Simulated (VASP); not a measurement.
# Be3ZnSe4 in VASP: notebook

The runs below take Be3ZnSe4 through single point, relaxation of cell and atoms, with PBE.

Everything below comes from runs of VASP 6.6.1. Logs are shortened: lines on timing, memory, paths and dates and some standing lists are left out, and cuts for length are marked.

## Step 1: The cell of the first run

Symmetry: R3m, No. 160, trigonal system. The conventional cell has a = 7.530 Å, b = 7.530 Å, c = 9.203 Å, α = 90.00°, β = 90.00°, γ = 120.00°. Within 3.0 Å of Be (site symmetry m) lie 4 Se at 2.26 to 2.27 Å. Within 3.2 Å of Zn (site symmetry 3m) lie 4 Se at 2.42 Å. Se (site symmetry m) has 3 Be at 2.26 to 2.27 Å and 1 Zn at 2.42 Å within 3.0 Å. Within 3.0 Å of Se (site symmetry 3m) lie 3 Be at 2.27 Å and 1 Zn at 2.42 Å.

The cell was generated, and may not be a known phase.

## Step 2: Single point, PBE

Input file INCAR:

```
PREC     = Accurate       # precision mode
ENCUT    = 600            # plane-wave cutoff, eV
EDIFF    = 1E-6           # SCF threshold, eV
ISMEAR   = 0              # smearing method
SIGMA    = 0.15           # smearing width, eV
LREAL    = False          # projectors in reciprocal space
LASPH    = True           # aspherical terms in the spheres
NELM     = 120            # most SCF steps
ALGO     = Normal         # electronic algorithm
ISIF     = 2              # what is computed and relaxed
LWAVE    = False          # write WAVECAR
LCHARG   = True           # write CHGCAR
GGA      = PE             # functional
LELF     = True           # ELF
LVHAR    = True         
NBANDS   = 31             # bands
GGA_COMPAT= False
```

Input file KPOINTS:

```
Automatic mesh
0
Gamma
  3 3 3
```

Input file POSCAR:

```
Be3ZnSe4
1.0
    3.7650510649      2.1737532458      3.0675417788
   -3.7650510649      2.1737532458      3.0675417788
    0.0000000000     -4.3475064917      3.0675417788
Be Zn Se
3 1 4
Direct
    0.9823912084      0.4820668459      0.9823912084
    0.9823912084      0.9823912084      0.4820668459
    0.4820668459      0.9823912084      0.9823912084
    0.4831360649      0.4831360649      0.4831360649
    0.7452651010      0.2190760348      0.7452651010
    0.7452651010      0.7452651010      0.2190760348
    0.2190760348      0.7452651010      0.7452651010
    0.2197381456      0.2197381456      0.2197381456
```

Potentials or basis: VASP PAW PBE potentials, release 64 (Be, Zn, Se).

Started as:

```sh
cat potpaw_PBE.64/Be/POTCAR potpaw_PBE.64/Zn/POTCAR potpaw_PBE.64/Se/POTCAR > POTCAR
mpirun -np 1 vasp_std > vasp.out
```

OUTCAR:

```text
PREC = Accurate
   ENCUT = 600
   EDIFF = 1E-6
   ISMEAR = 0
   LREAL = False
   LASPH = True
   NELM = 120
   ISIF = 2
   GGA = PE

 ion  position               nearest neighbor table
   1  0.982  0.482  0.982-   5 2.26   8 2.27   7 2.27   6 2.27
   2  0.982  0.982  0.482-   6 2.26   8 2.27   7 2.27   5 2.27
   3  0.482  0.982  0.982-   7 2.26   8 2.27   5 2.27   6 2.27
   4  0.483  0.483  0.483-   6 2.42   5 2.42   7 2.42   8 2.42
   5  0.745  0.219  0.745-   1 2.26   3 2.27   2 2.27   4 2.42
   6  0.745  0.745  0.219-   2 2.26   1 2.27   3 2.27   4 2.42
   7  0.219  0.745  0.745-   3 2.26   1 2.27   2 2.27   4 2.42
   8  0.220  0.220  0.220-   2 2.27   1 2.27   3 2.27   4 2.42

  LATTYP: Found a trigonal (rhomboedric) cell.
 ALAT       =     5.3207729946
 COS(alpha) =    -0.0014338709

  Lattice vectors:

 A1 = (   3.7650510649,   2.1737532458,   3.0675417788)
 A2 = (  -3.7650510649,   2.1737532458,   3.0675417788)
 A3 = (   0.0000000000,  -4.3475064917,   3.0675417788)

Analysis of symmetry for initial positions (statically):
=====================================================================
 Subroutine PRICEL returns:
 Original cell was already a primitive cell.

 Routine SETGRP: Setting up the symmetry group for a
 trigonal (rhombohedral) supercell.

 Subroutine GETGRP returns: Found  6 space group operations
 (whereof  6 operations were pure point group operations)
 out of a pool of 12 trial point group operations.

The static configuration has the point symmetry C_3v.

Analysis of symmetry for dynamics (positions and initial velocities):
=====================================================================
 Subroutine PRICEL returns:
 Original cell was already a primitive cell.

 Routine SETGRP: Setting up the symmetry group for a
 trigonal (rhombohedral) supercell.

 Subroutine GETGRP returns: Found  6 space group operations
 (whereof  6 operations were pure point group operations)
 out of a pool of 12 trial point group operations.

The dynamic configuration has the point symmetry C_3v.

 Subroutine INISYM returns: Found  6 space group operations
 (whereof  6 operations are pure point group operations),
 and found     1 'primitive' translations

----------------------------------------------------------------------------------------

                                     Primitive cell

  volume of cell :     150.6339

  direct lattice vectors                    reciprocal lattice vectors
     3.765051065  2.173753246  3.067541779     0.132800324  0.076672303  0.108664643
    -3.765051065  2.173753246  3.067541779    -0.132800324  0.076672303  0.108664643
     0.000000000 -4.347506492  3.067541779     0.000000000 -0.153344605  0.108664643

  length of vectors
     5.320772995  5.320772995  5.320772995     0.187943004  0.187943004  0.187943004

  position of ions in fractional coordinates (direct lattice)
     0.982391208  0.482066846  0.982391208
     0.982391208  0.982391208  0.482066846
     0.482066846  0.982391208  0.982391208
     0.483136065  0.483136065  0.483136065
     0.745265101  0.219076035  0.745265101
     0.745265101  0.745265101  0.219076035
     0.219076035  0.745265101  0.745265101
     0.219738146  0.219738146  0.219738146

  ion indices of the primitive-cell ions
   primitive index   ion index
                 1           1
                 2           2
                 3           3
                 4           4
                 5           5
                 6           6
                 7           7
                 8           8

----------------------------------------------------------------------------------------

 KPOINTS: Automatic mesh

Automatic generation of k-mesh.
 Grid dimensions read from file:
 generate k-points for:    3    3    3

 Generating k-lattice:

  Cartesian coordinates                     Fractional coordinates (reciprocal lattice)
     0.044266775  0.025557434  0.036221548     0.333333333  0.000000000  0.000000000
    -0.044266775  0.025557434  0.036221548     0.000000000  0.333333333  0.000000000
     0.000000000 -0.051114868  0.036221548     0.000000000  0.000000000  0.333333333

  Length of vectors
     0.062647668  0.062647668  0.062647668

  Shift w.r.t. Gamma in fractional coordinates (k-lattice)
     0.000000000  0.000000000  0.000000000

 Subroutine IBZKPT returns following result:
 ===========================================

 Found      6 irreducible k-points:

 Following reciprocal coordinates:
            Coordinates               Weight
  0.000000  0.000000  0.000000      1.000000
  0.333333  0.000000  0.000000      6.000000
  0.333333  0.333333  0.000000      6.000000
 -0.333333  0.333333  0.000000      6.000000
  0.333333  0.333333  0.333333      2.000000
 -0.333333  0.333333  0.333333      6.000000
   k-points           NKPTS =      6   k-points in BZ     NKDIM =      6   number of bands    NBANDS=     31
   number of dos      NEDOS =    301   number of ions     NIONS =      8
   total plane-waves  NPLWV = 110592
   dimension x,y,z NGX =    48 NGY =   48 NGZ =   48
   dimension x,y,z NGXF=    96 NGYF=   96 NGZF=   96
   ions per type =               3   1   4
   NGX,Y,Z   is equivalent  to a cutoff of  15.00, 15.00, 15.00 a.u.
   NGXF,Y,Z  is equivalent  to a cutoff of  29.99, 29.99, 29.99 a.u.
 SYSTEM =  unknown system
   PREC   = accura    normal or accurate (medium, high low for compatibility)
   ISTART =      0    job   : 0-new  1-cont  2-samecut
   ICHARG =      2    charge: 1-file 2-atom 10-const
   ISPIN  =      1    spin polarized calculation?
   LNONCOLLINEAR =      F non collinear calculations
   LSORBIT =      F    spin-orbit coupling
   LASPH  =      T    aspherical Exc in radial PAW
   ENCUT  =  600.0 eV  44.10 Ry    6.64 a.u.  10.63 10.63 10.63*2*pi/ulx,y,z
   NELM   =    120;   NELMIN=  2; NELMDL= -5     # of ELM steps
   EDIFF  = 0.1E-05   stopping-criterion for ELM
   LREAL  =      F    real-space projection
   EDIFFG = 0.1E-04   stopping-criterion for IOM
   NSW    =      0    number of steps for IOM
   IBRION =     -1    ionic relax: 0-MD 1-quasi-New 2-CG
   NFREE  =      0    steps in history (QN), initial steepest desc. (CG)
   ISIF   =      2    stress and relaxation
   ISYM   =      2    0-nonsym 1-usesym 2-fastsym
   POTIM  = 0.5000    time-step for ionic-motion
   TEBEG  =    0.0;   TEEND  =   0.0 temperature during run
   PSTRESS=    0.0 pullay stress
   NELECT =      42.0000    total number of electrons
   NUPDOWN=      -1.0000    fix difference up-down
   EMIN   =  10.00;   EMAX   =-10.00  energy-range for DOS
   EFERMI =   0.00;   METHOD = LEGACY
   ISMEAR =     0;   SIGMA  =   0.15  broadening in eV -4-tet -1-fermi 0-gaus
   EFERMI_NEDOS =   21; number of points for ismear=-14 and -15
   IALGO  =     38    algorithm
   IMIX   =      4    mixing-type and parameters
     AMIX     =   0.40;   BMIX     =  1.00
     AMIX_MAG =   1.60;   BMIX_MAG =  1.00
  volume/ion in A,a.u.               =      18.83       127.07
  Fermi-wavevector in a.u.,A,eV,Ry     =   1.069507  2.021075 15.562960  1.143845
  Thomas-Fermi vector in A             =   2.205188
   LORBIT       =      0    0 simple, 1 ext, 2 COOP (PROOUT), +10 PAW based schemes
   GGA     = PE    functional components
   LHFCALC =     F    Hartree Fock is set to
   AEXX    =    0.0000 exact exchange contribution
   IVDW    =     0    specifies the selected vdW correction
   LEPSILON=     F    determine dielectric tensor
   LRPA    =     F    only Hartree local field effects (RPA)
 non-spin polarized calculation
 Gauss-broadening in eV      SIGMA  =   0.15
  energy-cutoff  :      600.00
  volume of cell :      150.63
 maximum number of plane-waves:      5031
 NGX is ok and might be reduce to    42

 number of electron      41.9999995 magnetization

 Free energy of the ion-electron system (eV)
  ---------------------------------------------------
  ext. energy  EPLUGINS =         0.00000000
  ---------------------------------------------------
  free energy    TOTEN  =       -32.36624147 eV

  energy without entropy =      -32.36624147  energy(sigma->0) =      -32.36624147

 E-fermi :   3.3846     XC(G=0):  -9.3265

 val. band max:        2.6880761687   @ k =   0.0000   0.0000   0.0000
 cond. band min:       5.4223541769   @ k =   0.0000   0.0000   0.0000
 fundamental gap:      2.7342780082
 Fermi energy:         3.3845793257

 k-point     1 :       0.0000    0.0000    0.0000
  band No.  band energies     occupation
      1     -10.8569      2.00000
      2      -9.3301      2.00000
      3      -9.3301      2.00000
      4      -9.3247      2.00000
      5      -3.5382      2.00000
      6      -3.5382      2.00000
[... 23 lines left out ...]
     30       7.9310      0.00000
     31       7.9515      0.00000

 k-point     2 :       0.3333    0.0000    0.0000
  band No.  band energies     occupation
      1     -10.5522      2.00000
      2      -9.7840      2.00000
      3      -9.3146      2.00000
      4      -9.3110      2.00000
      5      -3.6101      2.00000
      6      -3.4869      2.00000
[... 23 lines left out ...]
     30       9.3264      0.00000
     31       9.3348      0.00000

 k-point     3 :       0.3333    0.3333    0.0000
  band No.  band energies     occupation
      1     -10.2893      2.00000
      2      -9.6688      2.00000
      3      -9.6471      2.00000
      4      -9.4102      2.00000
      5      -3.5933      2.00000
      6      -3.5585      2.00000
[... 23 lines left out ...]
     30       9.2410      0.00000
     31       9.4059      0.00000

 k-point     4 :      -0.3333    0.3333    0.0000
  band No.  band energies     occupation
      1     -10.2913      2.00000
      2      -9.6702      2.00000
      3      -9.6404      2.00000
      4      -9.4130      2.00000
      5      -3.5925      2.00000
      6      -3.5594      2.00000
[... 23 lines left out ...]
     30       9.2200      0.00000
     31       9.3983      0.00000

 k-point     5 :       0.3333    0.3333    0.3333
  band No.  band energies     occupation
      1     -10.0821      2.00000
      2      -9.6415      2.00000
      3      -9.6211      2.00000
      4      -9.6211      2.00000
      5      -3.5829      2.00000
      6      -3.5040      2.00000
[... 23 lines left out ...]
     30       8.9419      0.00000
     31       9.3858      0.00000

 k-point     6 :      -0.3333    0.3333    0.3333
  band No.  band energies     occupation
      1     -10.0860      2.00000
      2      -9.6457      2.00000
      3      -9.6210      2.00000
      4      -9.6121      2.00000
      5      -3.5825      2.00000
      6      -3.5050      2.00000
[... 23 lines left out ...]
     30       8.9249      0.00000
     31       9.3869      0.00000

------------------------ aborting loop because EDIFF is reached ----------------------------------------

  FORCE on cell =-STRESS in cart. coord.  units (eV):
  Direction    XX          YY          ZZ          XY          YZ          ZX
  --------------------------------------------------------------------------------------
  -------------------------------------------------------------------------------------
  Total        0.1162392      0.1162392      0.3215970      0.0000000     -0.0000000      0.0000000
  in kB        1.2363470      1.2363470      3.4205796      0.0000000     -0.0000000      0.0000000
  external PRESSURE =       1.9644245 kB  Pullay stress =       0.0000000 kB

 VOLUME and BASIS-vectors are now :
 -----------------------------------------------------------------------------
  energy-cutoff  :      600.00
  volume of cell :      150.63
      direct lattice vectors                 reciprocal lattice vectors
     3.765051065  2.173753246  3.067541779     0.132800324  0.076672303  0.108664643
    -3.765051065  2.173753246  3.067541779    -0.132800324  0.076672303  0.108664643
     0.000000000 -4.347506492  3.067541779     0.000000000 -0.153344605  0.108664643

 POSITION                                       TOTAL-FORCE (eV/Angst)
 -----------------------------------------------------------------------------------
      1.88375     -1.08758      7.50581         0.001948     -0.001124      0.006133
      0.00000      2.17516      7.50581        -0.000000      0.002249      0.006133
     -1.88375     -1.08758      7.50581        -0.001948     -0.001124      0.006133
      0.00000     -0.00000      4.44612        -0.000000      0.000000     -0.012727
      1.98113     -1.14381      5.24429        -0.005777      0.003335     -0.001962
      0.00000      2.28761      5.24429        -0.000000     -0.006670     -0.001962
     -1.98113     -1.14381      5.24429         0.005777      0.003335     -0.001962
      0.00000     -0.00000      2.02217        -0.000000     -0.000000      0.000212
 -----------------------------------------------------------------------------------
    total drift:                                0.000000     -0.000006     -0.000142

  FREE ENERGIE OF THE ION-ELECTRON SYSTEM (eV)
  ---------------------------------------------------
  free  energy   TOTEN  =       -32.3662414729 eV

  energy  without entropy=      -32.3662414729  energy(sigma->0) =      -32.36624147
```

It took 43 s on 1 thread of Intel Xeon 8259CL, shared host; peak memory 0.33 GiB.

What came out:

* Free energy: -32.3662 eV
* Pressure: 0.2 GPa
* Largest force: 0.013 eV/Å
* Band gap on the k mesh: 2.73 eV

Forces on the atoms (eV/Å):
```
Be   0.002 -0.001  0.006
Be   0.000  0.002  0.006
Be  -0.002 -0.001  0.006
Zn   0.000  0.000 -0.013
Se  -0.006  0.003 -0.002
Se   0.000 -0.007 -0.002
Se   0.006  0.003 -0.002
Se   0.000  0.000  0.000
```

Levels at points of the mesh, in eV from the valence-band top:
```tsv
k point	band 17	band 18	band 19	band 20	band 21	band 22	band 23	band 24	band 25	band 26
(0.00, 0.00, 0.00)	-2.43	-2.41	-0.01	-0.01	0.00	2.73	2.74	2.74	2.93	3.52
```

## Step 3: Relaxation of cell and atoms, PBE

This run uses another cell than the first one, of 17.78 Å³/atom.

Input file INCAR:

```
SYSTEM = Be3ZnSe4
PREC = Accurate
ENCUT = 600
EDIFF = 1E-7
ISMEAR = 0
SIGMA = 0.15
LREAL = .False.
LASPH = .True.
NELM = 120
ALGO = Normal
ISIF = 3
LWAVE = .False.
LCHARG = .False.
GGA = PE
IBRION = 2
NSW = 36
EDIFFG = -0.08
GGA_COMPAT = .False.
NELMIN = 4
```

Input file KPOINTS:

```
Automatic mesh
0
Gamma
  3 3 3
  0 0 0
```

Input file POSCAR:

```
Be3ZnSe4
1.0
    5.2200000000      0.0000000000      0.0000000000
    0.0000000000      5.2200000000      0.0000000000
    0.0000000000      0.0000000000      5.2200000000
Be Zn Se
3 1 4
Direct
    0.5000000000      0.5000000000      0.0000000000
    0.5000000000      0.0000000000      0.5000000000
    0.0000000000      0.5000000000      0.5000000000
    0.0000000000      0.0000000000      0.0000000000
    0.2620000000      0.7380000000      0.7380000000
    0.7380000000      0.7380000000      0.2620000000
    0.7380000000      0.2620000000      0.7380000000
    0.2620000000      0.2620000000      0.2620000000
```

Potentials or basis: VASP PAW PBE potentials, release 64 (Be, Zn, Se).

Started as:

```sh
cat potpaw_PBE.64/Be/POTCAR potpaw_PBE.64/Zn/POTCAR potpaw_PBE.64/Se/POTCAR > POTCAR
mpirun -np 1 vasp_std > vasp.out
```

Wall time 96 s (1 thread of Intel Xeon 8481C, shared host); peak memory 0.27 GiB.

It converged, with:

```yaml
Free_energy: -32.3661 eV
Relaxed_volume: 18.88 Å³/atom
Relaxed_cell: a = 5.326 Å, b = 5.326 Å, c = 5.326 Å, α = 90.00°, β = 90.00°, γ = 90.00°
Space_group_after_relaxing_to_0.1_Å: P-43m (No. 215)
Energy_gained_by_relaxing: 16.1 meV/atom
Ionic_steps: 3
Pressure_after_relaxing: 0.0 GPa
Largest_force_after_relaxing: 0.007 eV/Å
Band_gap_on_the_k_mesh: 2.75 eV
```

Forces in eV/Å, atoms in the order of the input:
```
Be   0.000  0.000  0.000
Be   0.000  0.000  0.000
Be   0.000  0.000  0.000
Zn   0.000  0.000  0.000
Se   0.004 -0.004 -0.004
Se  -0.004 -0.004  0.004
Se  -0.004  0.004 -0.004
Se   0.004  0.004  0.004
```

The path:
| step | energy change (eV) | largest force (eV/Å) | pressure (GPa) | volume (Å³) |
| --- | --- | --- | --- | --- |
| 1 | 0.0000 | 0.1956 | 4.84 | 142.24 |
| 2 | -0.1200 | 0.0367 | -1.13 | 153.59 |
| 3 | -0.1292 | 0.0066 | 0.00 | 151.04 |

Final structure:
```xyz
8
Lattice="5.3256 0.0000 0.0000 0.0000 5.3256 0.0000 0.0000 0.0000 5.3256" Properties=species:S:1:pos:R:3 pbc="T T T"
Be    2.6628    2.6628    0.0000
Be    2.6628    0.0000    2.6628
Be    0.0000    2.6628    2.6628
Zn    0.0000    0.0000    0.0000
Se    1.3997    3.9259    3.9259
Se    3.9259    3.9259    1.3997
Se    3.9259    1.3997    3.9259
Se    1.3997    1.3997    1.3997
```

Levels at points of the mesh, in eV from the valence-band top:
```tsv
k point	band 17	band 18	band 19	band 20	band 21	band 22	band 23	band 24	band 25	band 26
(0.00, 0.00, 0.00)	-2.41	-2.41	0.00	0.00	0.00	2.75	2.75	2.75	2.93	3.52
```

Caveat: an odd mesh through Γ misses points on the zone boundary, where band edges can lie.

(Part 1 of 2 ends here.)
